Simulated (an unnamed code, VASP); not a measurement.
SbAs: VASP beside the unnamed code

The input INCAR:

```
PREC = Accurate ; ENCUT = 400
EDIFF = 1E-6 ; ISMEAR = 0
SIGMA = 0.02 ; LREAL = False
LASPH = True ; NELM = 120
ALGO = Normal ; ISIF = 2
LWAVE = False ; LCHARG = False
LDIPOL = True ; IDIPOL = 3
DIPOL = 0.5 0.5 0.500 ; GGA = PE
IVDW = 12 ; NBANDS = 12
GGA_COMPAT = False ; NELMDL = -8
```

Contents of KPOINTS:

```
regular mesh
0
Gamma
  9 9 1
```

The input POSCAR:

```
SbAs
1.0
    3.8300000000      0.0000000000      0.0000000000
   -1.9150000000      3.3168772965      0.0000000000
    0.0000000000      0.0000000000     28.0000000000
As Sb
1 1
Direct
    0.3333333333      0.6666666667      0.5348928571
    0.6666666667      0.3333333333      0.4651071429
```

Input for the unnamed code:

```yaml
crystal:
  lattice:
    - [3.83, 0.0, 0.0]
    - [-1.915, 3.3168772965, 0.0]
    - [0.0, 0.0, 28.0]
  atoms:
    - { symbol: As, position: [0.3333333333, 0.6666666667, 0.5348928571] }
    - { symbol: Sb, position: [0.6666666667, 0.3333333333, 0.4651071429] }
  periodic: [true, true, false]
basis:
  ecutwfc: 420
kpoints:
  mp_grid: { grid: [9, 9, 1] }
hamiltonian:
  xc: pbe
  dispersion: d3bj
scf:
  occupations: { method: gaussian, width: 0.02 }
output:
  forces: true
  stress: true
  eigenvalues: true
```

Alike in both runs: task single point; functional PBE; dispersion D3(BJ); k mesh 9 × 9 × 1; occupations gaussian, width 0.02 eV; no spin polarisation.

```csv
,VASP,unnamed code
version,VASP 6.6.1,unnamed code
potentials or method,"VASP PAW PBE potentials, release 64 (As, Sb), cutoff 400 eV","scalar-relativistic, plane waves, PAW"
valence electrons in the cell,10,30
```

|  | VASP | unnamed code | unnamed code less VASP |
| --- | --- | --- | --- |
| gap on the k mesh at the Fermi level (eV) | none | none | - |
| rms of the force components (eV/Å) | 1.775 | 1.775 | +0.0002 |

Atom by atom the forces differ by 0.000 eV/Å (rms over components). A gap of «none» marks a metal or a gap that the smearing closes. VASP's potentials hold 10 valence electrons a cell and the unnamed code's 30, so a difference there can come from the potentials and not from the codes.

Neither program's run includes spin-orbit coupling.

Time and hardware:

|  | VASP | unnamed code |
| --- | --- | --- |
| wall time | not given | 5.7 s |
| run on | 1 core | 1 thread |
| processor | Intel Xeon 6975P-C (Granite Rapids) | Intel Xeon Platinum 8375C (Ice Lake) |
| launch command | `mpirun -np 1 vasp_std > vasp.out` | `dft run input.yaml --threads 1 --pin off --max-ram 3072MiB --backend cpu --events-out ev --progress --plain --runs-dir out` |

Each time is that of a single run on a host shared with other jobs, which can slow it. A time includes anything else that the run computed. The unnamed code was a development build. These times show the scale of the cost.
